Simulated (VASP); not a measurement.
MnAs:

```xyz
4
Lattice="3.6484 0.0000 0.0000 -1.8242 3.1596 0.0000 0.0000 0.0000 5.4962" Properties=species:S:1:pos:R:3 pbc="T T T"
Mn    0.0000    0.0000    0.0000
Mn    0.0000    0.0000    2.7481
As    0.0000    2.1064    1.3740
As    1.8242    1.0532    4.1221
```

Base run:

```yaml
Program: VASP 6.6.1
Functional: revPBE
Potentials_or_basis: VASP PAW PBE potentials, release 64 (Mn_pv, As)
Cutoff: 520 eV
k_mesh: 10 × 10 × 6
Occupations: gaussian, width 0.05 eV
Spin: collinear spin, ferromagnetic start
Starting_moments: "[3.5, 3.5, 0.0, 0.0] μB"
```

Its results: pressure 3.0 GPa; net moment 5.69 μB per cell; site moments Mn +2.92; As -0.12 μB.

The run is repeated on the same cell with these changes: functional from revPBE to PBE; moments at the start from [3.5, 3.5, 0.0, 0.0] to [0.5, 0.5, 0.0, 0.0]. What comes out?

Pressure 0.2 GPa; net moment 5.59 μB per cell; site moments Mn +2.87; As -0.12 μB.

Caveats: the run started ferromagnetic, and an antiferromagnetic order may lie lower in energy; the cell stands under pressure (at least some runs); the PAW data sets were made with another functional, which shifts forces and pressure a little (at least some runs).

Wall-clock times with 4 atoms in the input: revPBE single point, 1.8 min; PBE single point, 2.2 min. They ran on one MPI rank of AMD EPYC 9R45 (Zen 5). Launch command: `mpirun -np 1 vasp_std > vasp.out`. This isn't a like-for-like benchmark. The hosts were shared, so the times are rough.
